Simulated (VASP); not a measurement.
# YMnO3 (P6_3/mmc) in VASP: single point with LDA+U

Aim: the single point of YMnO3 with LDA+U.

All numbers are computed with VASP 6.6.1; they aren't measurements. Logs are shortened: lines on timing, memory, paths and dates and some standing lists are left out, and cuts for length are marked.

## (1) The cell of the first run

It takes space group P6_3/mmc (No. 194, hexagonal). Conventional cell: a = 3.630 Å, b = 3.630 Å, c = 11.353 Å, α = 90.00°, β = 90.00°, γ = 120.00°. Y (site symmetry -3m) has 8 O at 2.32 to 2.84 Å within 3.1 Å. Mn (site symmetry -6m2) has 5 O at 1.85 to 2.10 Å within 2.5 Å. O (site symmetry -6m2) has 3 Mn at 2.10 Å and 6 O at 2.80 Å and 2 Y at 2.84 Å within 2.9 Å. O (site symmetry 3m) has 1 Mn at 1.85 Å and 3 Y at 2.32 Å within 2.5 Å.

## (2) Single point, LDA+U, collinear spin, ferromagnetic start

The input, INCAR:

```
  PREC = Accurate
  ENCUT = 520
  EDIFF = 1E-6
  ISMEAR = 0
  SIGMA = 0.05
  LREAL = F
  LASPH = T
  NELM = 150
  ALGO = Normal
  ISIF = 2
  LWAVE = F
  LCHARG = F
  ISPIN = 2
  MAGMOM = 0 0 4 4 0 0 0 0 0 0
  LORBIT = 11
  LMAXMIX = 4
  LDAU = T
  LDAUTYPE = 2
  LDAUL = -1 2 -1
  LDAUU = 0 1 0
  LDAUJ = 0 0 0
  LDAUPRINT = 1
  NBANDS = 57
```

The input, KPOINTS:

```
regular mesh
0
Gamma
  6 6 2
```

The input, POSCAR:

```
YMnO3
1.0
    3.6301120900      0.0000000000      0.0000000000
   -1.8150560500      3.1437692900      0.0000000000
    0.0000000000      0.0000000000     11.3534992100
Y Mn O
2 2 6
Direct
    0.0000000000      0.0000000000      0.0000000000
    0.0000000000      0.0000000000      0.5000000000
    0.3333333333      0.6666666667      0.2500000000
    0.6666666667      0.3333333333      0.7500000000
    0.0000000000      0.0000000000      0.2500000000
    0.0000000000      0.0000000000      0.7500000000
    0.3333333333      0.6666666667      0.0870700000
    0.6666666667      0.3333333333      0.5870700000
    0.3333333333      0.6666666667      0.4129300000
    0.6666666667      0.3333333333      0.9129300000
```

Potentials or basis: VASP PAW LDA potentials, release 64 (Y_sv, Mn_pv, O).

Started as:

```
$ cat potpaw_LDA.64/Y_sv/POTCAR potpaw_LDA.64/Mn_pv/POTCAR potpaw_LDA.64/O/POTCAR > POTCAR
$ mpirun -np 1 vasp_std > vasp.out
```

OUTCAR:

```text
PREC = Accurate
   ENCUT = 520
   EDIFF = 1E-6
   ISMEAR = 0
   LREAL = F
   LASPH = T
   NELM = 150
   ISIF = 2
   ISPIN = 2
   LORBIT = 11

 ion  position               nearest neighbor table
   1  0.000  0.000  0.000-  10 2.32   7 2.32  10 2.32   7 2.32   7 2.32  10 2.32   5 2.84   6 2.84
                             3 3.53   4 3.53   4 3.53   3 3.53   3 3.53   4 3.53
   2  0.000  0.000  0.500-   8 2.32   9 2.32   8 2.32   9 2.32   8 2.32   9 2.32   5 2.84   6 2.84
                             3 3.53   4 3.53   4 3.53   3 3.53   3 3.53   4 3.53
   3  0.333  0.667  0.250-   7 1.85   9 1.85   5 2.10   5 2.10   5 2.10   2 3.53   1 3.53   2 3.53
                             1 3.53   1 3.53   2 3.53
   4  0.667  0.333  0.750-   8 1.85  10 1.85   6 2.10   6 2.10   6 2.10   2 3.53   1 3.53   2 3.53
                             1 3.53   1 3.53   2 3.53
   5  0.000  0.000  0.250-   3 2.10   3 2.10   3 2.10   1 2.84   2 2.84
   6  0.000  0.000  0.750-   4 2.10   4 2.10   4 2.10   1 2.84   2 2.84
   7  0.333  0.667  0.087-   3 1.85   1 2.32   1 2.32   1 2.32
   8  0.667  0.333  0.587-   4 1.85   2 2.32   2 2.32   2 2.32
   9  0.333  0.667  0.413-   3 1.85   2 2.32   2 2.32   2 2.32
  10  0.667  0.333  0.913-   4 1.85   1 2.32   1 2.32   1 2.32

  LATTYP: Found a hexagonal cell.
 ALAT       =     3.6301120900
 C/A-ratio  =     3.1275891566

  Lattice vectors:

 A1 = (   3.6301120900,   0.0000000000,   0.0000000000)
 A2 = (  -1.8150560500,   3.1437692900,   0.0000000000)
 A3 = (   0.0000000000,   0.0000000000,  11.3534992100)

Analysis of symmetry for initial positions (statically):
=====================================================================
 Subroutine PRICEL returns:
 Original cell was already a primitive cell.

 Routine SETGRP: Setting up the symmetry group for a
 hexagonal supercell.

 Subroutine GETGRP returns: Found 24 space group operations
 (whereof 12 operations were pure point group operations)
 out of a pool of 24 trial point group operations.

The static configuration has the point symmetry D_3d.
 The point group associated with its full space group is D_6h.

Analysis of symmetry for dynamics (positions and initial velocities):
=====================================================================
 Subroutine PRICEL returns:
 Original cell was already a primitive cell.

 Routine SETGRP: Setting up the symmetry group for a
 hexagonal supercell.

 Subroutine GETGRP returns: Found 24 space group operations
 (whereof 12 operations were pure point group operations)
 out of a pool of 24 trial point group operations.

The dynamic configuration has the point symmetry D_3d.
 The point group associated with its full space group is D_6h.

Analysis of structural, dynamic, and magnetic symmetry:
=====================================================================
 Subroutine PRICEL returns:
 Original cell was already a primitive cell.

 Routine SETGRP: Setting up the symmetry group for a
 hexagonal supercell.

 Subroutine GETGRP returns: Found 24 space group operations
 (whereof 12 operations were pure point group operations)
 out of a pool of 24 trial point group operations.

The overall configuration has the point symmetry D_3d.
 The point group associated with its full space group is D_6h.

 Subroutine INISYM returns: Found 24 space group operations
 (whereof 12 operations are pure point group operations),
 and found     1 'primitive' translations

----------------------------------------------------------------------------------------

                                     Primitive cell

[... 170 lines left out ...]

atom =   4  type =  2  l = 2

 onsite density matrix

spin component  1

  0.9201  0.0000  0.0000 -0.0000  0.0000
  0.0000  0.9528 -0.0000 -0.0000  0.0000
  0.0000 -0.0000  0.5155  0.0000  0.0000
 -0.0000 -0.0000  0.0000  0.9528  0.0000
  0.0000  0.0000  0.0000  0.0000  0.9201

spin component  2

  0.0913  0.0000  0.0000  0.0000 -0.0000
  0.0000  0.0961  0.0000 -0.0000 -0.0000
  0.0000  0.0000  0.2855  0.0000  0.0000
  0.0000 -0.0000  0.0000  0.0961 -0.0000
 -0.0000 -0.0000  0.0000 -0.0000  0.0913

 occupancies and eigenvectors

  o =  0.0913  v =  0.0000  0.0000  0.0000  0.0000  0.0000  0.9990 -0.0000 -0.0000 -0.0000  0.0457      0.0000  0.0000  0.0000  0.0000  0.0000  0.0000  0.0000  0.0000  0.0000  0.0000
  o =  0.0913  v =  0.0000  0.0000  0.0000  0.0000  0.0000  0.0457  0.0000  0.0000 -0.0000 -0.9990      0.0000  0.0000  0.0000  0.0000  0.0000  0.0000  0.0000  0.0000  0.0000  0.0000
  o =  0.0961  v =  0.0000  0.0000  0.0000  0.0000  0.0000  0.0000  0.5988  0.0000  0.8009  0.0000      0.0000  0.0000  0.0000  0.0000  0.0000  0.0000  0.0000  0.0000  0.0000  0.0000
  o =  0.0961  v =  0.0000  0.0000  0.0000  0.0000  0.0000 -0.0000  0.8009  0.0000 -0.5988  0.0000      0.0000  0.0000  0.0000  0.0000  0.0000  0.0000  0.0000  0.0000  0.0000  0.0000
  o =  0.2855  v =  0.0000  0.0000  0.0000  0.0000  0.0000  0.0000 -0.0000  1.0000  0.0000  0.0000      0.0000  0.0000  0.0000  0.0000  0.0000  0.0000  0.0000  0.0000  0.0000  0.0000
  o =  0.5155  v = -0.0000  0.0000  1.0000 -0.0000 -0.0000  0.0000  0.0000  0.0000  0.0000  0.0000      0.0000  0.0000  0.0000  0.0000  0.0000  0.0000  0.0000  0.0000  0.0000  0.0000
  o =  0.9201  v = -0.0225 -0.0000  0.0000  0.0000  0.9997  0.0000  0.0000  0.0000  0.0000  0.0000      0.0000  0.0000  0.0000  0.0000  0.0000  0.0000  0.0000  0.0000  0.0000  0.0000
  o =  0.9201  v =  0.9997 -0.0000  0.0000  0.0000  0.0225  0.0000  0.0000  0.0000  0.0000  0.0000      0.0000  0.0000  0.0000  0.0000  0.0000  0.0000  0.0000  0.0000  0.0000  0.0000
  o =  0.9528  v = -0.0000  0.5988 -0.0000  0.8009  0.0000  0.0000  0.0000  0.0000  0.0000  0.0000      0.0000  0.0000  0.0000  0.0000  0.0000  0.0000  0.0000  0.0000  0.0000  0.0000
  o =  0.9528  v = -0.0000 -0.8009  0.0000  0.5988 -0.0000  0.0000  0.0000  0.0000  0.0000  0.0000      0.0000  0.0000  0.0000  0.0000  0.0000  0.0000  0.0000  0.0000  0.0000  0.0000

 number of electron      83.9999992 magnetization       7.9999396

 Free energy of the ion-electron system (eV)
  ---------------------------------------------------
  ext. energy  EPLUGINS =         0.00000000
  ---------------------------------------------------
  free energy    TOTEN  =       -93.19800618 eV

  energy without entropy =      -93.19663901  energy(sigma->0) =      -93.19732259

 E-fermi :   4.2767     XC(G=0): -11.2501

 val. band max:        4.2474375326   @ k =   0.0000   0.0000   0.0000
 cond. band min:       4.2782984364   @ k =   0.0000   0.0000   0.5000
 fundamental gap:      0.0308609038
 Fermi energy:         4.2766660687

 spin component 1

 k-point     1 :       0.0000    0.0000    0.0000
  band No.  band energies     occupation
      1     -46.0327      1.00000
      2     -46.0326      1.00000
      3     -45.7808      1.00000
      4     -45.7808      1.00000
      5     -45.7808      1.00000
      6     -45.7808      1.00000
[... 787 lines left out ...]
     53       8.7533      0.00000
     54       8.7533      0.00000
 Fermi energy:         4.2766660687

 spin component 2

 k-point     1 :       0.0000    0.0000    0.0000
  band No.  band energies     occupation
      1     -42.6792      1.00000
      2     -42.6791      1.00000
      3     -41.9446      1.00000
      4     -41.9446      1.00000
      5     -41.9446      1.00000
      6     -41.9446      1.00000
[... 787 lines left out ...]
     53       8.8046      0.00000
     54       8.8046      0.00000
 [bands above 54 left out]

------------------------ aborting loop because EDIFF is reached ----------------------------------------

  FORCE on cell =-STRESS in cart. coord.  units (eV):
  Direction    XX          YY          ZZ          XY          YZ          ZX
  --------------------------------------------------------------------------------------
  -------------------------------------------------------------------------------------
  Total      -10.2925207    -10.2925207     -8.1005750      0.0000000      0.0000000      0.0000000
  in kB     -127.2717147   -127.2717149   -100.1673062      0.0000002      0.0000000      0.0000000
  external PRESSURE =    -118.2369119 kB  Pullay stress =       0.0000000 kB

 VOLUME and BASIS-vectors are now :
 -----------------------------------------------------------------------------
  energy-cutoff  :      520.00
  volume of cell :      129.57
      direct lattice vectors                 reciprocal lattice vectors
     3.630112090  0.000000000  0.000000000     0.275473587  0.159044750  0.000000000
    -1.815056050  3.143769290  0.000000000     0.000000000  0.318089500  0.000000000
     0.000000000  0.000000000 11.353499210     0.000000000  0.000000000  0.088078572

 POSITION                                       TOTAL-FORCE (eV/Angst)
 -----------------------------------------------------------------------------------
      0.00000      0.00000      0.00000         0.000000      0.000000      0.000000
      0.00000      0.00000      5.67675         0.000000      0.000000      0.000000
     -0.00000      2.09585      2.83837         0.000000      0.000000      0.000000
      1.81506      1.04792      8.51512         0.000000     -0.000000      0.000000
      0.00000      0.00000      2.83837         0.000000      0.000000      0.000000
      0.00000      0.00000      8.51512        -0.000000      0.000000      0.000000
     -0.00000      2.09585      0.98855        -0.000000      0.000000     -0.636225
      1.81506      1.04792      6.66530         0.000000      0.000000     -0.636225
     -0.00000      2.09585      4.68820         0.000000     -0.000000      0.636225
      1.81506      1.04792     10.36495         0.000000     -0.000000      0.636225
 -----------------------------------------------------------------------------------
    total drift:                                0.000000     -0.000000      0.000000

  FREE ENERGIE OF THE ION-ELECTRON SYSTEM (eV)
  ---------------------------------------------------
  free  energy   TOTEN  =       -93.1980061770 eV

  energy  without entropy=      -93.1966390076  energy(sigma->0) =      -93.19732259

 total charge

# of ion       s       p       d       f       tot
--------------------------------------------------
    1        2.170   6.460   0.922   0.140   9.692
    2        2.170   6.460   0.922   0.140   9.692
    3        0.294   6.330   4.895   0.000  11.519
    4        0.294   6.330   4.895   0.000  11.519
    5        1.549   3.362   0.000   0.000   4.911
    6        1.549   3.362   0.000   0.000   4.911
    7        1.548   3.489   0.000   0.000   5.037
    8        1.548   3.489   0.000   0.000   5.037
    9        1.548   3.489   0.000   0.000   5.037
   10        1.548   3.489   0.000   0.000   5.037
--------------------------------------------------
tot         14.219  46.259  11.634   0.280  72.392

 magnetization (x)

# of ion       s       p       d       f       tot
--------------------------------------------------
    1        0.006   0.015   0.022   0.002   0.045
    2        0.006   0.015   0.022   0.002   0.045
    3        0.029   0.034   3.597   0.000   3.660
    4        0.029   0.034   3.597   0.000   3.660
    5        0.013   0.035   0.000   0.000   0.048
    6        0.013   0.035   0.000   0.000   0.048
    7       -0.001   0.026   0.000   0.000   0.025
    8       -0.001   0.026   0.000   0.000   0.025
    9       -0.001   0.026   0.000   0.000   0.025
   10       -0.001   0.026   0.000   0.000   0.025
--------------------------------------------------
tot          0.093   0.271   7.237   0.005   7.606
```

It took 4.9 min on 1 thread of Intel Xeon 8481C, shared host; peak memory 0.32 GiB.

What came out:

```yaml
Free_energy: -93.1980 eV
Pressure: -11.8 GPa
Largest_force: 0.636 eV/Å
Band_gap_on_the_k_mesh: zero (filled and empty bands touch)
Net_moment: 8.00 μB per cell
Site_moments: Y +0.04; Mn +3.66; O +0.05, +0.03 (each value once) μB
Valence_electrons_inside_the_program's_atomic_spheres: Y 9.69; Mn 11.52; O 4.91, 5.04 (each value once)
```

Forces on the atoms (eV/Å):
```
Y    0.000  0.000  0.000
Y    0.000  0.000  0.000
Mn   0.000  0.000  0.000
Mn   0.000  0.000  0.000
O    0.000  0.000  0.000
O    0.000  0.000  0.000
O    0.000  0.000 -0.636
O    0.000  0.000 -0.636
O    0.000  0.000  0.636
O    0.000  0.000  0.636
```

Levels at points of the mesh, in eV from the Fermi level:
Spin up:
| k point | band 44 | band 45 | band 46 | band 47 | band 48 | band 49 |
| --- | --- | --- | --- | --- | --- | --- |
| (0.00, 0.00, 0.00) | -0.74 | -0.03 | -0.03 | 0.02 | 0.02 | 2.93 |
| (0.50, 0.00, 0.00) | -1.53 | -1.49 | -1.31 | 0.79 | 1.18 | 3.31 |
| (0.00, 0.00, 0.50) | -0.79 | 0.00 | 0.00 | 0.00 | 0.00 | 3.61 |
| (0.50, 0.00, 0.50) | -1.54 | -1.50 | -1.50 | 1.02 | 1.02 | 3.37 |
Spin down:
```
           k point  band 35  band 36  band 37  band 38  band 39  band 40  band 41  band 42
(0.00, 0.00, 0.00)    -2.86    -2.76    -2.76    -2.04     1.05     1.09     1.30     1.30
(0.50, 0.00, 0.00)    -3.05    -2.77    -2.26    -2.12     1.07     1.08     1.54     1.64
(0.00, 0.00, 0.50)    -3.02    -3.02    -2.44    -2.44     1.09     1.09     1.56     1.56
(0.50, 0.00, 0.50)    -2.89    -2.89    -2.26    -2.26     1.07     1.07     1.59     1.59
```

Eigenvalues of the final occupation matrices:
```
    site  spin  trace               eigenvalues
site 3 d     1   4.26  0.52 0.92 0.92 0.95 0.95
site 3 d     2   0.66  0.09 0.09 0.10 0.10 0.29
site 4 d     1   4.26  0.52 0.92 0.92 0.95 0.95
site 4 d     2   0.66  0.09 0.09 0.10 0.10 0.29
```

Caveat: the cell stands under tension; the run started ferromagnetic, and an antiferromagnetic order may lie lower in energy. The state reached can hang on the start; a lower one may exist.

The gap in the log of VASP goes by the Fermi energy; the results here count the filled bands.